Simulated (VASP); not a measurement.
Runs of VASP 6.6.1 on I. The structure is that of space group Im-3m (No. 229), or close to it. The cells are those of the table. 

```tsv
task	level	cell	cutoff (eV)	gap on the mesh (eV)	pressure (GPa)
single point	PBE	a = 3.562 Å, angles 109.5°, 1 atom	500	none	(a)
single point	PBEsol	a = 3.598 Å, angles 109.5°, 1 atom	500	none	(b)
single point	PBE	a = 3.634 Å, angles 109.5°, 1 atom	520	none	-0.7
single point	r2SCAN	a = 3.550 Å, angles 109.5°, 1 atom	550	none	1.2
electric field gradients	PBE	a = 3.598 Å, angles 109.5°, 1 atom	520	none	0.0
```

Alike in all rows: potentials or basis VASP PAW PBE potentials, release 64 (I); no spin polarisation; k mesh 14 × 14 × 14; smearing fermi-dirac 0.03 eV.

Problem. Estimate the missing entries.

Solution. (a) 0.7; (b) -2.4.

Caveats: spin-orbit coupling is left out, which moves the levels of the heavy elements; an odd number of electrons without spin polarisation forces a metal; a magnetic or distorted state may lie lower; the PAW data sets were made with another functional, which shifts forces and pressure a little (at least some runs).

A k mesh can miss the band edges, and the runs leave out spin-orbit coupling on I.

A gap of «none» marks levels without a gap at the run's occupations.

Timing: 5 timed runs behind this needed 22 s to 2 min of wall time each (median 28 s), on one MPI rank of various Intel Xeon processors. Of these: PBEsol single point, 22 s; PBE single point (2 runs), 25 to 28 s each; r2SCAN single point, 2 min. Launch command: `mpirun -np 1 vasp_std > vasp.out`. Each time covers all that its run computed. The hosts were shared with other jobs.
